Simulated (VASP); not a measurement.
# HgTe in VASP: single point with PBE

Aim: the single point of HgTe with PBE.

All numbers are computed with VASP 6.6.1; they aren't measurements. Logs are shortened: lines on timing, memory, paths and dates and some standing lists are left out, and cuts for length are marked.

**1. The cell of the first run**

The cell holds a slab with vacuum, 10 atoms: a = 4.702 Å, b = 6.650 Å, c = 24.404 Å, α = 90.00°, β = 90.00°, γ = 90.00°.

**2. Single point, PBE**

File INCAR:

```
ALGO = Normal ; DIPOL = 0.5 0.5 0.500
EDIFF = 1E-7 ; ENCUT = 520
GGA = PE ; IDIPOL = 3
ISIF = 2 ; ISMEAR = 0
LASPH = T ; LCHARG = T
LDIPOL = T ; LELF = T
LREAL = F ; LVACPOTAV = T
LVHAR = T ; LWAVE = F
NBANDS = 56 ; NELM = 60
PREC = Accurate ; SIGMA = 0.1
```

File KPOINTS:

```
k-points
0
Gamma
  8 5 1
```

File POSCAR:

```
HgTe
1.0
    4.7019744874      0.0000000000      0.0000000000
    0.0000000000      6.6495960900      0.0000000000
    0.0000000000      0.0000000000     24.4039489748
Hg Te
5 5
Direct
    0.5000000000      0.5495660213      0.3312060045
    0.0000000000     -0.0232017721      0.3975710830
    0.5000000000      0.4945214786      0.4999965958
    0.0000000000     -0.0231205892      0.6024539448
    0.5000000000      0.5495846264      0.6687889262
    0.0000000000      0.7499249002      0.2990522240
    0.5000000000      0.2292198113      0.4059464002
    0.0000000000      0.7443340147      0.4999973220
    0.5000000000      0.2292469673      0.5940365963
    0.0000000000      0.7499245414      0.7009509033
```

Potentials or basis: VASP PAW PBE potentials, release 64 (Hg, Te).

The run is started by

```console
> cat potpaw_PBE.64/Hg/POTCAR potpaw_PBE.64/Te/POTCAR > POTCAR
> mpirun -np 1 vasp_std > vasp.out
```

OUTCAR:

```text
EDIFF = 1E-7
   ENCUT = 520
   GGA = PE
   ISIF = 2
   ISMEAR = 0
   LASPH = T
   LREAL = F
   NELM = 60
   PREC = Accurate

 ion  position               nearest neighbor table
   1  0.500  0.550  0.331-   7 2.80   6 2.81   6 2.81
   2  0.000  0.977  0.398-   6 2.84   7 2.90   7 2.90   8 2.94
   3  0.500  0.495  0.500-   8 2.88   8 2.88   9 2.89   7 2.89
   4  0.000  0.977  0.602-  10 2.84   9 2.90   9 2.90   8 2.94
   5  0.500  0.550  0.669-   9 2.80  10 2.81  10 2.81
   6  0.000  0.750  0.299-   1 2.81   1 2.81   2 2.84
   7  0.500  0.229  0.406-   1 2.80   3 2.89   2 2.90   2 2.90
   8  0.000  0.744  0.500-   3 2.88   3 2.88   2 2.94   4 2.94
   9  0.500  0.229  0.594-   5 2.80   3 2.89   4 2.90   4 2.90
  10  0.000  0.750  0.701-   5 2.81   5 2.81   4 2.84

  LATTYP: Found a simple orthorhombic cell.
 ALAT       =     4.7019744874
 B/A-ratio  =     1.4142135624
 C/A-ratio  =     5.1901491682

  Lattice vectors:

 A1 = (   4.7019744874,   0.0000000000,   0.0000000000)
 A2 = (   0.0000000000,   6.6495960900,   0.0000000000)
 A3 = (   0.0000000000,   0.0000000000,  24.4039489748)

Analysis of symmetry for initial positions (statically):
=====================================================================
 Subroutine PRICEL returns:
 Original cell was already a primitive cell.

 Routine SETGRP: Setting up the symmetry group for a
 simple orthorhombic supercell.

 Subroutine GETGRP returns: Found  2 space group operations
 (whereof  2 operations were pure point group operations)
 out of a pool of  8 trial point group operations.

The static configuration has the point symmetry C_1h.

Analysis of symmetry for dynamics (positions and initial velocities):
=====================================================================
 Subroutine PRICEL returns:
 Original cell was already a primitive cell.

 Routine SETGRP: Setting up the symmetry group for a
 simple orthorhombic supercell.

 Subroutine GETGRP returns: Found  2 space group operations
 (whereof  2 operations were pure point group operations)
 out of a pool of  8 trial point group operations.

The dynamic configuration has the point symmetry C_1h.

 Subroutine INISYM returns: Found  2 space group operations
 (whereof  2 operations are pure point group operations),
 and found     1 'primitive' translations

----------------------------------------------------------------------------------------

                                     Primitive cell

  volume of cell :     763.0195

  direct lattice vectors                    reciprocal lattice vectors
     4.701974487  0.000000000  0.000000000     0.212676611  0.000000000  0.000000000
     0.000000000  6.649596090  0.000000000     0.000000000  0.150385074  0.000000000
     0.000000000  0.000000000 24.403948975     0.000000000  0.000000000  0.040976975

  length of vectors
     4.701974487  6.649596090 24.403948975     0.212676611  0.150385074  0.040976975

  position of ions in fractional coordinates (direct lattice)
     0.500000000  0.549566021  0.331206004
     0.000000000  0.976798228  0.397571083
     0.500000000  0.494521479  0.499996596
     0.000000000  0.976879411  0.602453945
     0.500000000  0.549584626  0.668788926
     0.000000000  0.749924900  0.299052224
     0.500000000  0.229219811  0.405946400
     0.000000000  0.744334015  0.499997322
     0.500000000  0.229246967  0.594036596
     0.000000000  0.749924541  0.700950903

  ion indices of the primitive-cell ions
   primitive index   ion index
                 1           1
                 2           2
                 3           3
                 4           4
                 5           5
                 6           6
                 7           7
                 8           8
                 9           9
                10          10

----------------------------------------------------------------------------------------

 KPOINTS: k-points

Automatic generation of k-mesh.
 Grid dimensions read from file:
 generate k-points for:    8    5    1

 Generating k-lattice:

  Cartesian coordinates                     Fractional coordinates (reciprocal lattice)
     0.026584576  0.000000000  0.000000000     0.125000000  0.000000000  0.000000000
     0.000000000  0.030077015  0.000000000     0.000000000  0.200000000  0.000000000
     0.000000000  0.000000000  0.040976975     0.000000000  0.000000000  1.000000000

  Length of vectors
     0.026584576  0.030077015  0.040976975

  Shift w.r.t. Gamma in fractional coordinates (k-lattice)
     0.000000000  0.000000000  0.000000000

 Subroutine IBZKPT returns following result:
 ===========================================

 Found     15 irreducible k-points:

 Following reciprocal coordinates:
            Coordinates               Weight
  0.000000  0.000000  0.000000      1.000000
  0.125000  0.000000  0.000000      2.000000
  0.250000  0.000000  0.000000      2.000000
  0.375000  0.000000  0.000000      2.000000
  0.500000  0.000000  0.000000      1.000000
  0.000000  0.200000  0.000000      2.000000
  0.125000  0.200000  0.000000      4.000000
  0.250000  0.200000  0.000000      4.000000
  0.375000  0.200000  0.000000      4.000000
  0.500000  0.200000  0.000000      2.000000
  0.000000  0.400000  0.000000      2.000000
  0.125000  0.400000  0.000000      4.000000
  0.250000  0.400000  0.000000      4.000000
  0.375000  0.400000  0.000000      4.000000
  0.500000  0.400000  0.000000      2.000000
   k-points           NKPTS =     15   k-points in BZ     NKDIM =     15   number of bands    NBANDS=     56
   number of dos      NEDOS =    301   number of ions     NIONS =     10
   total plane-waves  NPLWV = 345600
   dimension x,y,z NGX =    36 NGY =   50 NGZ =  192
   dimension x,y,z NGXF=    72 NGYF=  100 NGZF=  384
   ions per type =               5   5
   NGX,Y,Z   is equivalent  to a cutoff of  12.73, 12.50, 13.08 a.u.
   NGXF,Y,Z  is equivalent  to a cutoff of  25.46, 25.00, 26.16 a.u.
 SYSTEM =  unknown system
   PREC   = accura    normal or accurate (medium, high low for compatibility)
   ISTART =      0    job   : 0-new  1-cont  2-samecut
   ICHARG =      2    charge: 1-file 2-atom 10-const
   ISPIN  =      1    spin polarized calculation?
   LNONCOLLINEAR =      F non collinear calculations
   LSORBIT =      F    spin-orbit coupling
   LASPH  =      T    aspherical Exc in radial PAW
   ENCUT  =  520.0 eV  38.22 Ry    6.18 a.u.   8.74 12.36 45.38*2*pi/ulx,y,z
   NELM   =     60;   NELMIN=  2; NELMDL= -5     # of ELM steps
   EDIFF  = 0.1E-06   stopping-criterion for ELM
   LREAL  =      F    real-space projection
   EDIFFG = 0.1E-05   stopping-criterion for IOM
   NSW    =      0    number of steps for IOM
   IBRION =     -1    ionic relax: 0-MD 1-quasi-New 2-CG
   NFREE  =      0    steps in history (QN), initial steepest desc. (CG)
   ISIF   =      2    stress and relaxation
   ISYM   =      2    0-nonsym 1-usesym 2-fastsym
   POTIM  = 0.5000    time-step for ionic-motion
   TEBEG  =    0.0;   TEEND  =   0.0 temperature during run
   PSTRESS=    0.0 pullay stress
   NELECT =      90.0000    total number of electrons
   NUPDOWN=      -1.0000    fix difference up-down
   EMIN   =  10.00;   EMAX   =-10.00  energy-range for DOS
   EFERMI =   0.00;   METHOD = LEGACY
   ISMEAR =     0;   SIGMA  =   0.10  broadening in eV -4-tet -1-fermi 0-gaus
   EFERMI_NEDOS =   21; number of points for ismear=-14 and -15
   IALGO  =     38    algorithm
   IMIX   =      4    mixing-type and parameters
     AMIX     =   0.40;   BMIX     =  1.00
     AMIX_MAG =   1.60;   BMIX_MAG =  1.00
  volume/ion in A,a.u.               =      76.30       514.91
  Fermi-wavevector in a.u.,A,eV,Ry     =   0.802867  1.517199  8.770260  0.644596
  Thomas-Fermi vector in A             =   1.910626
   LORBIT       =      0    0 simple, 1 ext, 2 COOP (PROOUT), +10 PAW based schemes
   GGA     = PE    functional components
   LHFCALC =     F    Hartree Fock is set to
   AEXX    =    0.0000 exact exchange contribution
   IVDW    =     0    specifies the selected vdW correction
   LEPSILON=     F    determine dielectric tensor
   LRPA    =     F    only Hartree local field effects (RPA)
 non-spin polarized calculation
 Gauss-broadening in eV      SIGMA  =   0.10
  energy-cutoff  :      520.00
  volume of cell :      763.02
 maximum number of plane-waves:     20634
 NGX is ok and might be reduce to    36
   NGX = 17   NGY = 25   NGZ = 91

 dipolmoment           0.000000      0.000000      0.000000 electrons x Angstroem

 number of electron      89.9999996 magnetization

 dipolmoment           0.000000      0.000000     -0.000207 electrons x Angstroem

 Free energy of the ion-electron system (eV)
  ---------------------------------------------------
  ext. energy  EPLUGINS =         0.00000000
  ---------------------------------------------------
  free energy    TOTEN  =       -17.79853627 eV

  energy without entropy =      -17.79840413  energy(sigma->0) =      -17.79847020

 E-fermi :  -1.3142     XC(G=0):  -4.4960

 val. band max:       -1.4891593420   @ k =   0.0000   0.0000   0.0000
 cond. band min:      -1.1392447860   @ k =   0.0000   0.0000   0.0000
 fundamental gap:      0.3499145560
 Fermi energy:        -1.3142019940

 k-point     1 :       0.0000    0.0000    0.0000
  band No.  band energies     occupation
      1     -12.7769      2.00000
      2     -12.6046      2.00000
      3     -12.2904      2.00000
      4     -12.1906      2.00000
      5     -12.1663      2.00000
      6      -8.4361      2.00000
[... 48 lines left out ...]
     55       3.0102      0.00000
     56       3.1271      0.00000

 k-point     2 :       0.1250    0.0000    0.0000
  band No.  band energies     occupation
      1     -12.7350      2.00000
      2     -12.5679      2.00000
      3     -12.2633      2.00000
      4     -12.1774      2.00000
      5     -12.1632      2.00000
      6      -8.4252      2.00000
[... 48 lines left out ...]
     55       2.8667      0.00000
     56       3.0854      0.00000

 k-point     3 :       0.2500    0.0000    0.0000
  band No.  band energies     occupation
      1     -12.6232      2.00000
      2     -12.4733      2.00000
      3     -12.1992      2.00000
      4     -12.1615      2.00000
      5     -12.1490      2.00000
      6      -8.3870      2.00000
[... 641 lines left out ...]
 k-point    14 :       0.3750    0.4000    0.0000
  band No.  band energies     occupation
      1     -12.4276      2.00000
      2     -12.3374      2.00000
      3     -12.2468      2.00000
      4     -12.1568      2.00000
      5     -12.1226      2.00000
      6      -8.3058      2.00000
[... 48 lines left out ...]
     55       3.4332      0.00000
     56       3.5430      0.00000

 k-point    15 :       0.5000    0.4000    0.0000
  band No.  band energies     occupation
      1     -12.3965      2.00000
      2     -12.3109      2.00000
      3     -12.2260      2.00000
      4     -12.1286      2.00000
      5     -12.0933      2.00000
      6      -8.2999      2.00000
[... 48 lines left out ...]
     55       3.4323      0.00000
     56       3.8130      0.00000

------------------------ aborting loop because EDIFF is reached ----------------------------------------

  FORCE on cell =-STRESS in cart. coord.  units (eV):
  Direction    XX          YY          ZZ          XY          YZ          ZX
  --------------------------------------------------------------------------------------
  -------------------------------------------------------------------------------------
  Total       -1.1574037     -0.1895207      0.0833775      0.0000000     -0.0051542      0.0000000
  in kB       -2.4302995     -0.3979528      0.1750749      0.0000000     -0.0108228      0.0000000
  external PRESSURE =      -0.8843925 kB  Pullay stress =       0.0000000 kB

 VOLUME and BASIS-vectors are now :
 -----------------------------------------------------------------------------
  energy-cutoff  :      520.00
  volume of cell :      763.02
      direct lattice vectors                 reciprocal lattice vectors
     4.701974487  0.000000000  0.000000000     0.212676611  0.000000000  0.000000000
     0.000000000  6.649596090  0.000000000     0.000000000  0.150385074  0.000000000
     0.000000000  0.000000000 24.403948975     0.000000000  0.000000000  0.040976975

 POSITION                                       TOTAL-FORCE (eV/Angst)
 -----------------------------------------------------------------------------------
      2.35099      3.65439      8.08273         0.000000      0.003156     -0.005822
      0.00000      6.49531      9.70230         0.000000     -0.004705      0.019635
      2.35099      3.28837     12.20189         0.000000      0.011603     -0.001224
      0.00000      6.49585     14.70226         0.000000     -0.005559     -0.021445
      2.35099      3.65452     16.32109         0.000000      0.002567      0.005271
      0.00000      4.98670      7.29806         0.000000      0.004220     -0.023877
      2.35099      1.52422      9.90670         0.000000     -0.007337      0.002714
      0.00000      4.94952     12.20191         0.000000     -0.000684      0.001615
      2.35099      1.52440     14.49684         0.000000     -0.007378     -0.001087
      0.00000      4.98670     17.10597         0.000000      0.004117      0.024219
 -----------------------------------------------------------------------------------
    total drift:                                0.000000     -0.000337      0.000003

  FREE ENERGIE OF THE ION-ELECTRON SYSTEM (eV)
  ---------------------------------------------------
  free  energy   TOTEN  =       -17.7985362682 eV

  energy  without entropy=      -17.7984041325  energy(sigma->0) =      -17.79847020

 vacuum level on the upper side and lower side of the slab         3.434         3.435
```

Run time: 15 min. Hardware: 1 thread of Intel Xeon Platinum 8488C (Sapphire Rapids), shared host; peak memory 0.98 GiB.

Results:

* Free energy: -17.7985 eV
* Largest force: 0.025 eV/Å
* Band gap on the k mesh: 0.35 eV

Forces on the atoms (eV/Å):
```
Hg   0.000  0.003 -0.006
Hg   0.000 -0.005  0.020
Hg   0.000  0.012 -0.001
Hg   0.000 -0.006 -0.021
Hg   0.000  0.003  0.005
Te   0.000  0.004 -0.024
Te   0.000 -0.007  0.003
Te   0.000 -0.001  0.002
Te   0.000 -0.007 -0.001
Te   0.000  0.004  0.024
```

Caveat: spin-orbit coupling is left out, which moves the levels of the heavy elements.
